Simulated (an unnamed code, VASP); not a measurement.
**Mg3Zn2O5 in VASP and in the unnamed code**

```
CELL_PARAMETERS angstrom
-1.51536 1.51536 10.72062
1.51536 -1.51536 10.72062
1.51536 1.51536 -10.72062
ATOMIC_POSITIONS crystal
Mg 0.59956 0.59956 0.00000
Mg 0.00000 0.00000 0.00000
Mg 0.40044 0.40044 0.00000
Zn 0.80031 0.80031 0.00000
Zn 0.19969 0.19969 0.00000
O 0.50000 0.50000 0.00000
O 0.90157 0.90157 0.00000
O 0.30115 0.30115 0.00000
O 0.69885 0.69885 0.00000
O 0.09843 0.09843 0.00000
```

Alike in both runs: functional PBE; k mesh 8 × 8 × 8; occupations gaussian, width 0.1 eV; no spin polarisation.

The unnamed code relaxed the structure, and its values are those at the end. VASP's run is a single point on that final structure, the one shown.

|  | VASP | unnamed code |
| --- | --- | --- |
| version | VASP 6.6.1 | unnamed code |
| potentials or method | VASP PAW PBE potentials, release 64 (Mg, Zn, O) | scalar-relativistic, plane waves, PAW |
| plane-wave cutoff (eV) | 520 | 420 |
| valence electrons in the cell | 60 | 84 |

|  | VASP | unnamed code | unnamed code less VASP |
| --- | --- | --- | --- |
| gap on the k mesh at the Fermi level (eV) | 2.04 | 2.06 | +0.028 |
| least direct gap on the mesh (eV) | 2.87 | 2.89 | +0.020 |
| pressure (GPa) | 0.0 | 0.0 | +0.03 |
| rms of the force components (eV/Å) | 0.014 | 0.000 | -0.0137 |

VASP's potentials hold 60 valence electrons a cell and the unnamed code's 84, so a difference there can come from the potentials and not from the codes.

How long it took:

|  | VASP | unnamed code |
| --- | --- | --- |
| wall time | not given | 104 s |
| run on | 1 core | 4 threads |
| processor | Intel Xeon 6975P-C (Granite Rapids) | Intel Xeon at 2.5 GHz (Skylake/Cascade Lake) |
| launch command | `mpirun -np 1 vasp_std > vasp.out` | `dft run input.yaml --threads 4 --pin off --max-ram 8192MiB --backend cpu --events-out ev --progress --plain --runs-dir out` |

Each run was timed once on a host shared with other jobs, which can slow it. The unnamed code's time covers its whole relaxation, of 9 steps. The unnamed code was a development build.
